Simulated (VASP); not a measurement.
**NbCd3: single point with PBE**

Crystal: NbCd3.

```
Nb Cd
1.0
     4.31594    0.00000    0.00000
     0.00000    4.31594    0.00000
     0.00000    0.00000    4.31594
Nb Cd
1 3
Direct
  0.00000 0.00000 0.00000
  0.00000 0.50000 0.50000
  0.50000 0.00000 0.50000
  0.50000 0.50000 0.00000
```

| Item | Value |
| --- | --- |
| Program | VASP 6.6.1 |
| Task | single point |
| Functional | PBE |
| Potentials or basis | VASP PAW PBE potentials, release 64 (Nb_sv, Cd) |
| Cutoff | 500 eV |
| k mesh | 5 × 5 × 5 |
| Occupations | gaussian, width 0.2 eV |
| Spin | no spin polarisation |

```json
{"Pressure": "-0.1 GPa", "Band gap on the k mesh": "zero (an odd number of electrons rules out a gap without spin polarisation)"}
```

Levels at points of the mesh, in eV from the Fermi level:
| k point | band 22 | band 23 | band 24 | band 25 | band 26 | band 27 |
| --- | --- | --- | --- | --- | --- | --- |
| (0.00, 0.00, 0.00) | -0.86 | 0.36 | 0.36 | 0.36 | 1.22 | 1.22 |

It took 20 s on 1 thread of Intel(R) Xeon(R) Processor (Emerald Rapids) (shared host), peak memory 0.18 GiB.
